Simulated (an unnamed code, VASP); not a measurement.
# One calculation of AlCu3, two programs

Contents of POSCAR:

```
AlCu3
1.0
    4.1881747667      0.0000000000      0.0000000000
    0.0000000000      5.1299665431      0.0000000000
    0.0000000000      0.0000000000      4.4850722890
Al Cu
2 6
Direct
    0.0000000000      0.0000000000      0.6644633989
    0.5000000000      0.5000000000      0.3355366011
    0.0000000000      0.5000000000      0.6671697459
    0.5000000000      0.0000000000      0.3328302541
    0.0000000000      0.2509049982      0.1638238795
    0.0000000000      0.7490950018      0.1638238795
    0.5000000000      0.2490950018      0.8361761205
    0.5000000000      0.7509049982      0.8361761205
```

File INCAR.step1:

```
SYSTEM = AlCu3
PREC = Accurate
ENCUT = 520
ISMEAR = 0
SIGMA = 0.15
LREAL = .FALSE.
LASPH = .TRUE.
NELM = 80
NBANDS = 46
GGA = PE
ALGO = Normal
EDIFF = 1E-4
LWAVE = .TRUE.
LCHARG = .FALSE.
KPAR = 4
```

Contents of INCAR.step2:

```
SYSTEM = AlCu3
PREC = Accurate
ENCUT = 520
EDIFF = 1E-7
ISMEAR = 0
SIGMA = 0.15
LREAL = .FALSE.
LASPH = .TRUE.
NELM = 80
ALGO = Normal
ISIF = 2
LWAVE = .FALSE.
LCHARG = .TRUE.
METAGGA = R2SCAN
LMIXTAU = .TRUE.
LVHAR = .TRUE.
NBANDS = 46
ISTART = 1
KPAR = 4
```

The input KPOINTS:

```
regular mesh
0
G
  10 8 10
  0 0 0
```

Input for the unnamed code:

```yaml
crystal:
  lattice:
    - [4.1881747667, 0.0, 0.0]
    - [0.0, 5.1299665431, 0.0]
    - [0.0, 0.0, 4.485072289]
  atoms:
    - { symbol: Al, position: [0.0, 0.0, 0.6644633989] }
    - { symbol: Al, position: [0.5, 0.5, 0.3355366011] }
    - { symbol: Cu, position: [0.0, 0.5, 0.6671697459] }
    - { symbol: Cu, position: [0.5, 0.0, 0.3328302541] }
    - { symbol: Cu, position: [0.0, 0.2509049982, 0.1638238795] }
    - { symbol: Cu, position: [0.0, 0.7490950018, 0.1638238795] }
    - { symbol: Cu, position: [0.5, 0.2490950018, 0.8361761205] }
    - { symbol: Cu, position: [0.5, 0.7509049982, 0.8361761205] }
basis:
  ecutwfc: 500
kpoints:
  mp_grid: { grid: [10, 8, 10] }
hamiltonian:
  xc: r2scan
scf:
  occupations: { method: gaussian, width: 0.15 }
output:
  forces: true
  stress: true
  eigenvalues: true
  write_density: true
  write_potential: true
  elf: true
  volumetric_format: npy
```

Alike in both runs: task single point; functional r2SCAN; k mesh 10 × 8 × 10; occupations gaussian, width 0.15 eV; no spin polarisation.

```csv
,VASP,unnamed code
version,VASP 6.6.1,unnamed code
potentials or method,"VASP PAW PBE potentials, release 64 (Al, Cu)","scalar-relativistic, plane waves, PAW"
plane-wave cutoff (eV),520,500
valence electrons in the cell,72,120
```

VASP gave:

| Property | Result |
| --- | --- |
| gap on the k mesh at the Fermi level (eV) | none |
| pressure (GPa) | 0.3 |
| traceless stress, the component that is largest in VASP (GPa) | -0.35 |
| rms of the force components (eV/Å) | 0.005 |

Problem. Which values does the unnamed code return?

Solution. gap on the k mesh at the Fermi level (eV): none; pressure (GPa): 0.0; traceless stress, the component that is largest in VASP (GPa): -0.28; rms of the force components (eV/Å): 0.001.

VASP's potentials were made for PBE, not for r2SCAN. Atom by atom the forces differ by 0.005 eV/Å (rms over components). A gap of «none» marks a metal or a gap that the smearing closes. VASP's potentials hold 72 valence electrons a cell and the unnamed code's 120, so a difference there can come from the potentials and not from the codes.

Time and hardware:

|  | unnamed code | VASP |
| --- | --- | --- |
| wall time | 197 s | not given |
| run on | 2 threads | 4 cores (one MPI rank each) |
| processor | Intel Xeon at 2.5 GHz (Skylake/Cascade Lake) | virtual AMD Turin |
| launch command | `dft run input.yaml --threads 2 --pin off --max-ram 5120MiB --backend cpu --events-out ev --progress --plain --runs-dir out` | `mpirun -np 4 vasp_std > vasp.out` |

Each time is that of a single run on a host shared with other jobs, which can slow it. A time includes anything else that the run computed. The unnamed code was a development build.
